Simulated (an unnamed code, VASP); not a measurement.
# W in VASP and in the unnamed code

```xyz
1
Lattice="-1.5210 1.5210 1.5210 1.5210 -1.5210 1.5210 1.5210 1.5210 -1.5210" Properties=species:S:1:pos:R:3 pbc="T T T"
W     0.0000    0.0000    0.0000
```

Change from the starting cell: equal engineering shear yz, xz and xy +0.0000, equal normal strain along x, y and z -0.0300.

Alike in both runs: task single point; functional LDA; k mesh 20 × 20 × 20; occupations gaussian, width 0.15 eV; no spin polarisation.

|  | VASP | unnamed code |
| --- | --- | --- |
| version | VASP 6.6.1 | unnamed code |
| potentials or method | VASP PAW LDA potentials, release 64 (W_sv), cutoff 520 eV | scalar-relativistic, plane waves, PAW |
| valence electrons in the cell | 14 | 14 |

The unnamed code gave:

* gap on the k mesh at the Fermi level (eV): none
* pressure (GPa): 36.7

Problem. Estimate VASP's values.

Solution. gap on the k mesh at the Fermi level (eV): none; pressure (GPa): 39.4.

LDA's correlation is that of Perdew and Zunger in VASP and of Perdew and Wang (1992) in the unnamed code. A gap of «none» marks a metal or a gap that the smearing closes. Both programs put the cell under a high pressure, so it lies far from rest at this level.

Neither program's run includes spin-orbit coupling.

How long it took:

|  | VASP | unnamed code |
| --- | --- | --- |
| wall time | not given | 2.7 s |
| run on | 1 core | 1 thread |
| processor | Intel Xeon Platinum 8375C (Ice Lake) | Arm Neoverse V1 |
| launch command | `mpirun -np 1 vasp_std > vasp.out` | `dft run input.yaml --threads 1 --pin off --max-ram 2048MiB --backend cpu --events-out ev --progress --plain --runs-dir out` |

Each time is that of a single run on a shared host, so it is rough. A time includes anything else that the run computed. The unnamed code was a development build. These times show the scale of the cost.
